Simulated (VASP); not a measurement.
A run of VASP 6.6.1 is set up as follows.

The input POSCAR:

```
Rb2GaF6
1.0
    3.1371530000      5.4337040000      0.0000000000
   -3.1371530000      5.4337040000      0.0000000000
    0.0000000000      0.0000000000      4.9293190000
Ga F Rb
1 6 2
Direct
    0.0000000000      0.0000000000      0.0000000000
    0.1360000000      0.7280000000      0.2000000000
    0.1360000000      0.1360000000      0.2000000000
    0.7280000000      0.1360000000      0.2000000000
    0.8640000000      0.2720000000      0.8000000000
    0.2720000000      0.8640000000      0.8000000000
    0.8640000000      0.8640000000      0.8000000000
    0.3333300000      0.3333400000      0.6900000000
    0.6666700000      0.6666600000      0.3100000000
```

The input INCAR.step1:

```
PREC = Accurate
ENCUT = 520
ISMEAR = -1
SIGMA = 0.1
LREAL = False
LASPH = True
NELM = 80
NBANDS = 46
GGA = PE
ALGO = Normal
EDIFF = 1E-4
LWAVE = True
LCHARG = False
```

INCAR.step2

```
PREC = Accurate
ENCUT = 520
EDIFF = 1E-6
ISMEAR = -1
SIGMA = 0.1
LREAL = False
LASPH = True
NELM = 80
ALGO = Normal
ISIF = 2
LWAVE = False
LCHARG = False
METAGGA = R2SCAN
LMIXTAU = True
NBANDS = 46
ISTART = 1
```

KPOINTS

```
Automatic mesh
0
Gamma
  4 4 4
```

Potentials or basis: VASP PAW PBE potentials, release 64 (Ga_d, F, Rb_sv).

Command:

```bash
$ cat potpaw_PBE.64/Ga_d/POTCAR potpaw_PBE.64/F/POTCAR potpaw_PBE.64/Rb_sv/POTCAR > POTCAR
$ cp INCAR.step1 INCAR
$ mpirun -np 1 vasp_std > vasp.out
$ cp INCAR.step2 INCAR
$ mpirun -np 1 vasp_std > vasp.out
```

Question: What does it give for the band gap on the k mesh?

Answer: Zero (an odd number of electrons rules out a gap without spin polarisation).

Question: Estimate the pressure.

Answer: 6.8 GPa.

Forces in eV/Å, atoms in the order of the input:
```
Ga   0.000  0.000  0.000
F    2.244 -1.296  1.757
F    0.000  2.591  1.757
F   -2.244 -1.296  1.757
F   -2.244  1.296 -1.757
F    2.244  1.296 -1.757
F    0.000 -2.591 -1.757
Rb   0.000  0.000  0.114
Rb   0.000  0.000 -0.114
```

Caveat: the cell stands under pressure; the PAW data sets were made with another functional, which shifts forces and pressure a little; an odd number of electrons without spin polarisation forces a metal; a magnetic or distorted state may lie lower.

The r2SCAN single point behind this (9 atoms in its input) took 20 min on one MPI rank of Intel Xeon 8259CL. The host was shared with other jobs.
